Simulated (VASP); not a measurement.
# TaF3 (Pm-3m) in VASP: notebook

Runs on TaF3. Level: r2SCAN+U. Tasks: single point.

Program: VASP 6.6.1. These are calculated values, not measurements. Logs are shortened: lines on timing, memory, paths and dates and some standing lists are left out, and cuts for length are marked.

## Step 1: The cell of the first run

It takes space group Pm-3m (No. 221, cubic). Conventional cell: a = 3.901 Å, b = 3.901 Å, c = 3.901 Å, α = 90.00°, β = 90.00°, γ = 90.00°. Ta (site symmetry m-3m) has 6 F at 1.95 Å within 2.6 Å. Within 2.6 Å of F (site symmetry 4/mmm) lie 2 Ta at 1.95 Å.

## Step 2: Single point, r2SCAN+U, collinear spin, zero start

POSCAR reads:

```
TaF3
1.0
    3.9012005900      0.0000000000      3.9012005900
    0.0000000000      3.9012005900      3.9012005900
    0.0000000000      0.0000000000      7.8024011800
Ta F
2 6
Direct
    0.0000000000      0.0000000000      0.0000000000
    0.0000000000      0.0000000000      0.5000000000
    0.5000000000      0.0000000000      0.7500000000
    0.0000000000      0.5000000000      0.7500000000
    0.0000000000      0.0000000000      0.2500000000
    0.5000000000      0.0000000000      0.2500000000
    0.0000000000      0.5000000000      0.2500000000
    0.0000000000      0.0000000000      0.7500000000
```

INCAR.step1 reads:

```
SYSTEM = TaF3
PREC = Accurate
ENCUT = 660
ISMEAR = 0
SIGMA = 0.05
LREAL = .FALSE.
LASPH = .TRUE.
NELM = 200
ISPIN = 2
MAGMOM = 0 0 0 0 0 0 0 0
NUPDOWN = 0.0
LMAXMIX = 4
LDAU = .TRUE.
LDAUTYPE = 2
LDAUL = 2 -1
LDAUU = 1 0
LDAUJ = 0 0
NBANDS = 46
GGA = PE
ALGO = Normal
EDIFF = 1E-5
LWAVE = .TRUE.
LCHARG = .FALSE.
GGA_COMPAT = .FALSE.
```

INCAR.step2 reads:

```
SYSTEM = TaF3
PREC = Accurate
ENCUT = 660
EDIFF = 1E-6
ISMEAR = 0
SIGMA = 0.05
LREAL = .FALSE.
LASPH = .TRUE.
NELM = 200
ALGO = Normal
ISIF = 2
LWAVE = .FALSE.
LCHARG = .TRUE.
ISPIN = 2
MAGMOM = 0 0 0 0 0 0 0 0
LORBIT = 11
NUPDOWN = 0.0
LMAXMIX = 4
LDAU = .TRUE.
LDAUTYPE = 2
LDAUL = 2 -1
LDAUU = 1 0
LDAUJ = 0 0
LDAUPRINT = 1
METAGGA = R2SCAN
LMIXTAU = .TRUE.
LELF = .TRUE.
LVHAR = .TRUE.
NBANDS = 46
ISTART = 1
GGA_COMPAT = .FALSE.
```

KPOINTS reads:

```
Automatic mesh
0
G
  5 5 5
  0 0 0
```

Potentials or basis: VASP PAW PBE potentials, release 64 (Ta_pv, F).

Started as:

```sh
cat potpaw_PBE.64/Ta_pv/POTCAR potpaw_PBE.64/F/POTCAR > POTCAR
cp INCAR.step1 INCAR
mpirun -np 1 vasp_std > vasp.out
cp INCAR.step2 INCAR
mpirun -np 1 vasp_std > vasp.out
```

OUTCAR:

```text
SYSTEM = TaF3
   PREC = Accurate
   ENCUT = 660
   EDIFF = 1E-6
   ISMEAR = 0
   LREAL = .FALSE.
   LASPH = .TRUE.
   NELM = 200
   ISIF = 2
   ISPIN = 2
   LORBIT = 11
   NUPDOWN = 0.0
   METAGGA = R2SCAN
   ISTART = 1

 ion  position               nearest neighbor table
   1  0.000  0.000  0.000-   3 1.95   4 1.95   5 1.95   8 1.95   7 1.95   6 1.95
   2  0.000  0.000  0.500-   5 1.95   6 1.95   7 1.95   8 1.95   4 1.95   3 1.95
   3  0.500  0.000  0.750-   2 1.95   1 1.95
   4  0.000  0.500  0.750-   2 1.95   1 1.95
   5  0.000  0.000  0.250-   1 1.95   2 1.95
   6  0.500  0.000  0.250-   1 1.95   2 1.95
   7  0.000  0.500  0.250-   1 1.95   2 1.95
   8  0.000  0.000  0.750-   1 1.95   2 1.95

  LATTYP: Found a face centered cubic cell.
 ALAT       =     7.8024011800

  Lattice vectors:

 A1 = (   3.9012005900,  -3.9012005900,   0.0000000000)
 A2 = (   3.9012005900,   0.0000000000,   3.9012005900)
 A3 = (   0.0000000000,  -3.9012005900,   3.9012005900)

Analysis of symmetry for initial positions (statically):
=====================================================================
 Subroutine PRICEL returns following result:

  LATTYP: Found a simple cubic cell.
 ALAT       =     3.9012005900
[... 12 lines left out ...]
 Subroutine GETGRP returns: Found 48 space group operations
 (whereof 48 operations were pure point group operations)
 out of a pool of 48 trial point group operations.

The static configuration has the point symmetry O_h .

Analysis of symmetry for dynamics (positions and initial velocities):
=====================================================================
 Subroutine PRICEL returns following result:

  LATTYP: Found a simple cubic cell.
 ALAT       =     3.9012005900
[... 12 lines left out ...]
 Subroutine GETGRP returns: Found 48 space group operations
 (whereof 48 operations were pure point group operations)
 out of a pool of 48 trial point group operations.

The dynamic configuration has the point symmetry O_h .

Analysis of structural, dynamic, and magnetic symmetry:
=====================================================================
 Subroutine PRICEL returns following result:

  LATTYP: Found a simple cubic cell.
 ALAT       =     3.9012005900
[... 12 lines left out ...]
 Subroutine GETGRP returns: Found 48 space group operations
 (whereof 48 operations were pure point group operations)
 out of a pool of 48 trial point group operations.

The overall configuration has the point symmetry O_h .

 Subroutine INISYM returns: Found 48 space group operations
 (whereof 48 operations are pure point group operations),
 and found     2 'primitive' translations

----------------------------------------------------------------------------------------

                                     Primitive cell

  volume of cell :      59.3738

  direct lattice vectors                    reciprocal lattice vectors
     0.000000000 -3.901200590  0.000000000     0.000000000 -0.256331346  0.000000000
     3.901200590  0.000000000  0.000000000     0.256331346  0.000000000  0.000000000
     0.000000000  0.000000000  3.901200590     0.000000000  0.000000000  0.256331346

  length of vectors
     3.901200590  3.901200590  3.901200590     0.256331346  0.256331346  0.256331346

  position of ions in fractional coordinates (direct lattice)
     0.000000000  0.000000000  0.000000000
     0.000000000  0.500000000  0.000000000
     0.500000000  0.000000000  0.000000000
     0.000000000  0.000000000  0.500000000

  ion indices of the primitive-cell ions
   primitive index   ion index
                 1           1
                 2           3
                 3           4
                 4           5

[... 111 lines left out ...]
 -0.0000  0.0000 -0.0000  0.0000  0.1912

spin component  2

  0.3070  0.0000  0.0000 -0.0000 -0.0000
  0.0000  0.3070 -0.0000  0.0000  0.0000
  0.0000 -0.0000  0.1912 -0.0000 -0.0000
 -0.0000  0.0000 -0.0000  0.3070  0.0000
 -0.0000  0.0000 -0.0000  0.0000  0.1912

 occupancies and eigenvectors

  o =  0.1912  v =  0.0000  0.0000  0.0000  0.0000  0.0000  0.0000 -0.0000 -0.0014 -0.0000 -1.0000      0.0000  0.0000  0.0000  0.0000  0.0000  0.0000  0.0000  0.0000  0.0000  0.0000
  o =  0.1912  v =  0.0000  0.0000  0.0000  0.0000  0.0000  0.0000  0.0000 -1.0000 -0.0000  0.0014      0.0000  0.0000  0.0000  0.0000  0.0000  0.0000  0.0000  0.0000  0.0000  0.0000
  o =  0.1912  v =  0.0000  0.0000  0.0013  0.0000  1.0000  0.0000  0.0000  0.0000  0.0000  0.0000      0.0000  0.0000  0.0000  0.0000  0.0000  0.0000  0.0000  0.0000  0.0000  0.0000
  o =  0.1912  v =  0.0000 -0.0000 -1.0000  0.0000  0.0013  0.0000  0.0000  0.0000  0.0000  0.0000      0.0000  0.0000  0.0000  0.0000  0.0000  0.0000  0.0000  0.0000  0.0000  0.0000
  o =  0.3070  v =  0.0000  0.0000  0.0000  0.0000  0.0000  0.0000 -0.7633  0.0000 -0.6460  0.0000      0.0000  0.0000  0.0000  0.0000  0.0000  0.0000  0.0000  0.0000  0.0000  0.0000
  o =  0.3070  v =  0.0000  0.0000  0.0000  0.0000  0.0000  0.0000 -0.6460  0.0000  0.7633 -0.0000      0.0000  0.0000  0.0000  0.0000  0.0000  0.0000  0.0000  0.0000  0.0000  0.0000
  o =  0.3070  v =  0.0000  0.0000  0.0000  0.0000  0.0000  1.0000  0.0000  0.0000  0.0000  0.0000      0.0000  0.0000  0.0000  0.0000  0.0000  0.0000  0.0000  0.0000  0.0000  0.0000
  o =  0.3070  v =  0.0000 -0.8887  0.0000  0.4585 -0.0000  0.0000  0.0000  0.0000  0.0000  0.0000      0.0000  0.0000  0.0000  0.0000  0.0000  0.0000  0.0000  0.0000  0.0000  0.0000
  o =  0.3070  v =  0.0000  0.4585 -0.0000  0.8887 -0.0000  0.0000  0.0000  0.0000  0.0000  0.0000      0.0000  0.0000  0.0000  0.0000  0.0000  0.0000  0.0000  0.0000  0.0000  0.0000
  o =  0.3070  v =  1.0000  0.0000  0.0000  0.0000  0.0000  0.0000  0.0000  0.0000  0.0000  0.0000      0.0000  0.0000  0.0000  0.0000  0.0000  0.0000  0.0000  0.0000  0.0000  0.0000

atom =   2  type =  1  l = 2

 onsite density matrix

spin component  1

  0.3070  0.0000  0.0000 -0.0000  0.0000
  0.0000  0.3070  0.0000  0.0000  0.0000
  0.0000  0.0000  0.1912 -0.0000 -0.0000
 -0.0000  0.0000 -0.0000  0.3070 -0.0000
  0.0000  0.0000 -0.0000 -0.0000  0.1912

spin component  2

  0.3070  0.0000  0.0000 -0.0000  0.0000
  0.0000  0.3070  0.0000  0.0000  0.0000
  0.0000  0.0000  0.1912 -0.0000 -0.0000
 -0.0000  0.0000 -0.0000  0.3070 -0.0000
  0.0000  0.0000 -0.0000 -0.0000  0.1912

 occupancies and eigenvectors

  o =  0.1912  v =  0.0000  0.0000  0.0000  0.0000  0.0000  0.0000 -0.0000  0.0027 -0.0000  1.0000      0.0000  0.0000  0.0000  0.0000  0.0000  0.0000  0.0000  0.0000  0.0000  0.0000
  o =  0.1912  v =  0.0000  0.0000  0.0000  0.0000  0.0000  0.0000 -0.0000 -1.0000  0.0000  0.0027      0.0000  0.0000  0.0000  0.0000  0.0000  0.0000  0.0000  0.0000  0.0000  0.0000
  o =  0.1912  v =  0.0000 -0.0000  0.0029 -0.0000  1.0000  0.0000  0.0000  0.0000  0.0000  0.0000      0.0000  0.0000  0.0000  0.0000  0.0000  0.0000  0.0000  0.0000  0.0000  0.0000
  o =  0.1912  v =  0.0000  0.0000 -1.0000 -0.0000  0.0029  0.0000  0.0000  0.0000  0.0000  0.0000      0.0000  0.0000  0.0000  0.0000  0.0000  0.0000  0.0000  0.0000  0.0000  0.0000
  o =  0.3070  v =  0.0000  0.0000  0.0000  0.0000  0.0000  0.0000 -0.8645  0.0000  0.5026 -0.0000      0.0000  0.0000  0.0000  0.0000  0.0000  0.0000  0.0000  0.0000  0.0000  0.0000
  o =  0.3070  v =  0.0000  0.0000  0.0000  0.0000  0.0000  0.0000  0.5026 -0.0000  0.8645  0.0000      0.0000  0.0000  0.0000  0.0000  0.0000  0.0000  0.0000  0.0000  0.0000  0.0000
  o =  0.3070  v =  0.0000  0.0000  0.0000  0.0000  0.0000  1.0000  0.0000  0.0000  0.0000  0.0000      0.0000  0.0000  0.0000  0.0000  0.0000  0.0000  0.0000  0.0000  0.0000  0.0000
  o =  0.3070  v =  0.0000  0.4825 -0.0000  0.8759  0.0000  0.0000  0.0000  0.0000  0.0000  0.0000      0.0000  0.0000  0.0000  0.0000  0.0000  0.0000  0.0000  0.0000  0.0000  0.0000
  o =  0.3070  v =  0.0000 -0.8759 -0.0000  0.4825 -0.0000  0.0000  0.0000  0.0000  0.0000  0.0000      0.0000  0.0000  0.0000  0.0000  0.0000  0.0000  0.0000  0.0000  0.0000  0.0000
  o =  0.3070  v =  1.0000  0.0000  0.0000  0.0000  0.0000  0.0000  0.0000  0.0000  0.0000  0.0000      0.0000  0.0000  0.0000  0.0000  0.0000  0.0000  0.0000  0.0000  0.0000  0.0000

 number of electron      63.9999990 magnetization      -0.0000000

 Free energy of the ion-electron system (eV)
  ---------------------------------------------------
  ext. energy  EPLUGINS =         0.00000000
  ---------------------------------------------------
  free energy    TOTEN  =      -133.06025286 eV

  energy without entropy =     -133.04210180  energy(sigma->0) =     -133.05117733

 E-fermi :   4.9546     XC(G=0):  -9.6636

 val. band max:        4.9439956534   @ k =   0.4000   0.0000   0.2000
 cond. band min:       4.9625862377   @ k =   0.4000   0.4000   0.2000
 fundamental gap:      0.0185905844
 Fermi energy:         4.9546174296

 spin component 1

 k-point     1 :       0.0000    0.0000    0.0000
  band No.  band energies     occupation
      1     -34.0256      1.00000
      2     -34.0255      1.00000
      3     -34.0255      1.00000
      4     -33.6203      1.00000
      5     -33.6203      1.00000
      6     -33.6203      1.00000
[... 459 lines left out ...]
     43      11.1597      0.00000
     44      12.1089      0.00000
 Fermi energy:         4.9546196375

 spin component 2

 k-point     1 :       0.0000    0.0000    0.0000
  band No.  band energies     occupation
      1     -34.0256      1.00000
      2     -34.0255      1.00000
      3     -34.0255      1.00000
      4     -33.6203      1.00000
      5     -33.6203      1.00000
      6     -33.6203      1.00000
[... 459 lines left out ...]
     43      11.1597      0.00000
     44      12.1089      0.00000
 [bands above 44 left out]

------------------------ aborting loop because EDIFF is reached ----------------------------------------

  FORCE on cell =-STRESS in cart. coord.  units (eV):
  Direction    XX          YY          ZZ          XY          YZ          ZX
  --------------------------------------------------------------------------------------
  -------------------------------------------------------------------------------------
  Total       17.9184040     17.9184040     17.9184040     -0.0000000      0.0000000      0.0000000
  in kB      241.7603452    241.7603452    241.7603452     -0.0000000      0.0000000      0.0000000
  external PRESSURE =     241.7603452 kB  Pullay stress =       0.0000000 kB

 VOLUME and BASIS-vectors are now :
 -----------------------------------------------------------------------------
  energy-cutoff  :      660.00
  volume of cell :      118.75
      direct lattice vectors                 reciprocal lattice vectors
     3.901200590  0.000000000  3.901200590     0.256331346  0.000000000  0.000000000
     0.000000000  3.901200590  3.901200590     0.000000000  0.256331346  0.000000000
     0.000000000  0.000000000  7.802401180    -0.128165673 -0.128165673  0.128165673

 POSITION                                       TOTAL-FORCE (eV/Angst)
 -----------------------------------------------------------------------------------
      0.00000      0.00000      0.00000        -0.000000      0.000000     -0.000000
      0.00000      0.00000      3.90120        -0.000000      0.000000     -0.000000
      1.95060      0.00000      7.80240        -0.000000      0.000000     -0.000000
      0.00000      1.95060      7.80240         0.000000      0.000000      0.000000
      0.00000      0.00000      1.95060        -0.000000     -0.000000      0.000000
      1.95060      0.00000      3.90120        -0.000000      0.000000     -0.000000
      0.00000      1.95060      3.90120         0.000000     -0.000000      0.000000
      0.00000      0.00000      5.85180        -0.000000     -0.000000     -0.000000
 -----------------------------------------------------------------------------------
    total drift:                                0.000000      0.000000     -0.000000

  FREE ENERGIE OF THE ION-ELECTRON SYSTEM (eV)
  ---------------------------------------------------
  free  energy   TOTEN  =      -133.0602528595 eV

  energy  without entropy=     -133.0421018035  energy(sigma->0) =     -133.05117733

 total charge

# of ion       s       p       d       tot
------------------------------------------
    1        0.257   6.243   2.553   9.053
    2        0.257   6.243   2.553   9.053
    3        1.740   4.452   0.000   6.193
    4        1.740   4.452   0.000   6.193
    5        1.740   4.452   0.000   6.193
    6        1.740   4.452   0.000   6.193
    7        1.740   4.452   0.000   6.193
    8        1.740   4.452   0.000   6.193
--------------------------------------------------
tot         10.955  39.200   5.106  55.262

 magnetization (x)

# of ion       s       p       d       tot
------------------------------------------
    1        0.000  -0.000  -0.000  -0.000
    2        0.000  -0.000  -0.000  -0.000
    3        0.000  -0.000   0.000  -0.000
    4        0.000  -0.000   0.000  -0.000
    5        0.000  -0.000   0.000  -0.000
    6        0.000  -0.000   0.000  -0.000
    7        0.000  -0.000   0.000  -0.000
    8        0.000  -0.000   0.000  -0.000
--------------------------------------------------
tot          0.000  -0.000  -0.000  -0.000
```

It took 19 min on 1 thread of AMD EPYC 9755, shared host; peak memory 0.59 GiB.

What came out:

```yaml
Free_energy: -133.0603 eV
Pressure: 24.2 GPa
Net_moment: 0.00 μB per cell
Valence_electrons_inside_the_program's_atomic_spheres: Ta 9.05; F 6.19
```

Eigenvalues of the final occupation matrices:
| site | spin | trace | eigenvalues |
| --- | --- | --- | --- |
| site 1 d | 1 | 1.30 | 0.19 0.19 0.31 0.31 0.31 |
| site 1 d | 2 | 1.30 | 0.19 0.19 0.31 0.31 0.31 |
| site 2 d | 1 | 1.30 | 0.19 0.19 0.31 0.31 0.31 |
| site 2 d | 2 | 1.30 | 0.19 0.19 0.31 0.31 0.31 |

Caveat: the cell stands under pressure; the PAW data sets were made with another functional, which shifts forces and pressure a little; spin-orbit coupling is left out, which moves the levels of the heavy elements; the total moment is fixed, so each spin has its own Fermi level.

(Continued in part 2 of 2.)
